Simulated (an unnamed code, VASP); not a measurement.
## Two plane-wave programs on HfZn

```
Hf Zn
1.0
     3.27510    0.00000    0.00000
     0.00000    3.27510    0.00000
     0.00000    0.00000    3.27510
Hf Zn
1 1
Direct
  0.50000 0.50000 0.50000
  0.00000 0.00000 0.00000
```

Alike in both runs: task single point; functional LDA; k mesh 6 × 6 × 6; occupations gaussian, width 0.1 eV; no spin polarisation.

|  | VASP | unnamed code |
| --- | --- | --- |
| version | VASP 6.6.1 | unnamed code |
| potentials or method | VASP PAW LDA potentials, release 64 (Hf_pv, Zn) | scalar-relativistic, plane waves, PAW |
| plane-wave cutoff (eV) | 500 | 420 |
| valence electrons in the cell | 22 | 38 |

|  | VASP | unnamed code | unnamed code less VASP |
| --- | --- | --- | --- |
| gap on the k mesh at the Fermi level (eV) | none | none | - |
| pressure (GPa) | -6.2 | -6.4 | -0.21 |

LDA's correlation is that of Perdew and Zunger in VASP and of Perdew and Wang (1992) in the unnamed code. A gap of «none» marks a metal or a gap that the smearing closes. VASP's potentials hold 22 valence electrons a cell and the unnamed code's 38, so a difference there can come from the potentials and not from the codes.

Neither program's run includes spin-orbit coupling.
